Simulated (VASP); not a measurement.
Wanted: the native input for a VASP 6.6.1 run.

* Task: single point
* Functional: PBE
* Potentials or basis: VASP PAW PBE potentials, release 64 (Be, S)
* Cutoff: 600 eV
* k mesh: 1 × 1 × 1, shifted
* Occupations: gaussian, width 0.01 eV
* Spin: no spin polarisation
* Dipole correction: no
* Further INCAR settings: ALGO = Normal; EDIFF = 1e-06; NBANDS = 11

The structure of BeS lies in POSCAR:

```
BeS
1.0
    0.0000000000      2.3608025200      2.3608025200
    2.3608025200      0.0000000000      2.3608025200
    2.3608025200      2.3608025200      0.0000000000
Be S
1 1
Direct
    0.0000000000      0.0000000000      0.0000000000
    0.2445238200      0.2020671100      0.2514428100
```

One way to write it, as run:

INCAR

```
SYSTEM = BeS
PREC     = Accurate       ! precision mode
ENCUT    = 600            ! plane-wave cutoff, eV
EDIFF    = 1E-6           ! SCF threshold, eV
ISMEAR   = 0              ! smearing method
SIGMA    = 0.01           ! smearing width, eV
LREAL    = .FALSE.        ! projectors in reciprocal space
LASPH    = .TRUE.         ! aspherical terms in the spheres
NELM     = 120            ! most SCF steps
ALGO     = Normal         ! electronic algorithm
ISIF     = 2              ! what is computed and relaxed
LWAVE    = .FALSE.        ! write WAVECAR
LCHARG   = .TRUE.         ! write CHGCAR
GGA      = PE             ! functional
LELF     = .TRUE.         ! ELF
LVHAR    = .TRUE.       
NBANDS   = 11             ! bands
GGA_COMPAT= .FALSE.
```

KPOINTS

```
Automatic mesh
0
Gamma
  1 1 1
  0.5 0.5 0.5
```

Potentials or basis: VASP PAW PBE potentials, release 64 (Be, S).

The run is started by

```console
$ cat potpaw_PBE.64/Be/POTCAR potpaw_PBE.64/S/POTCAR > POTCAR
$ mpirun -np 1 vasp_std > vasp.out
```

It gave:

```json
{"Pressure": "25.2 GPa", "Largest force": "2.248 eV/Å", "Band gap on the k mesh": "5.98 eV, indirect (least direct gap 5.98 eV)"}
```

Caveat: the k points lie up to 2.30 Å⁻¹ apart; forces of over 1 eV/Å act on the atoms, so gaps and moduli don't describe the material at rest.

It took 10 s on 1 thread of AMD EPYC 7R13, with other jobs on the host, peak memory 0.11 GiB.
